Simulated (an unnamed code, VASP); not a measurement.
# One calculation of Se, two programs

INCAR

```
SYSTEM = Se
PREC = Accurate ; ENCUT = 600
EDIFF = 1E-7 ; ISMEAR = 0
SIGMA = 0.1 ; LREAL = .False.
LASPH = .True. ; NELM = 100
ALGO = Normal ; ISIF = 3
LWAVE = .False. ; LCHARG = .False.
GGA = PE ; IBRION = 2
NSW = 90 ; EDIFFG = -0.04
```

File KPOINTS:

```
Automatic mesh
0
Gamma
  6 6 6
  0 0 0
```

File POSCAR:

```
Se
1.0
   -3.1825548000      3.1825548000      2.2037298000
    3.1825548000     -3.1825548000      2.2037298000
    3.1825548000      3.1825548000     -2.2037298000
Se
6
Direct
    0.0000000000      0.0000000000      0.0000000000
    0.7500000000      0.2500000000      0.5000000000
    0.3750000000      0.6250000000      0.7500000000
    0.3750000000      0.1250000000      0.7500000000
    0.3750000000      0.6250000000      0.2500000000
    0.8750000000      0.6250000000      0.2500000000
```

Input for the unnamed code:

```yaml
crystal:
  lattice:
    - [-3.1825548, 3.1825548, 2.2037298]
    - [3.1825548, -3.1825548, 2.2037298]
    - [3.1825548, 3.1825548, -2.2037298]
  atoms:
    - { symbol: Se, position: [0.0, 0.0, 0.0] }
    - { symbol: Se, position: [0.75, 0.25, 0.5] }
    - { symbol: Se, position: [0.375, 0.625, 0.75] }
    - { symbol: Se, position: [0.375, 0.125, 0.75] }
    - { symbol: Se, position: [0.375, 0.625, 0.25] }
    - { symbol: Se, position: [0.875, 0.625, 0.25] }
basis:
  ecutwfc: 420
kpoints:
  mp_grid: { grid: [6, 6, 6] }
hamiltonian:
  xc: pbe
scf:
  occupations: { method: gaussian, width: 0.1 }
  lower_state_search: "off"
output:
  forces: true
  stress: true
  eigenvalues: true
relax:
  adjacent_minimum: "off"
  f_tol: 0.04
  max_steps: 70
  cell: { stress_tol: 0.4 }
```

Alike in both runs: task relaxation of cell and atoms; functional PBE; k mesh 6 × 6 × 6; occupations gaussian, width 0.1 eV; no spin polarisation.

|  | VASP | unnamed code |
| --- | --- | --- |
| version | VASP 6.6.1 | unnamed code |
| potentials or method | VASP PAW PBE potentials, release 64 (Se), cutoff 600 eV | scalar-relativistic, plane waves, PAW |
| valence electrons in the cell | 36 | 96 |

```tsv
	VASP	unnamed code	unnamed code less VASP
gap on the k mesh at the Fermi level, each at its own relaxed structure (eV)	none	none	-
relaxed volume (Å³/atom)	24.14	24.06	-0.083
relaxed cell length with the largest relative difference (Å)	5.912	5.901	-0.0116
```

A gap of «none» marks a metal or a gap that the smearing closes. VASP's potentials hold 36 valence electrons a cell and the unnamed code's 96, so a difference there can come from the potentials and not from the codes.

Noted on VASP's run: the volume moved by over 15 %.

Time and hardware:

|  | unnamed code | VASP |
| --- | --- | --- |
| wall time | 114 s | not given |
| run on | 1 thread | 1 core |
| processor | Arm Neoverse V1 | Intel Xeon 6975P-C |
| launch command | `dft run input.yaml --threads 1 --pin off --max-ram 2560MiB --backend cpu --events-out ev --progress --plain --runs-dir out` | `mpirun -np 1 vasp_std > vasp.out` |

Each time is that of a single run on a host shared with other jobs, which can slow it. The unnamed code's time covers its whole relaxation, of 9 steps. The unnamed code was a development build.
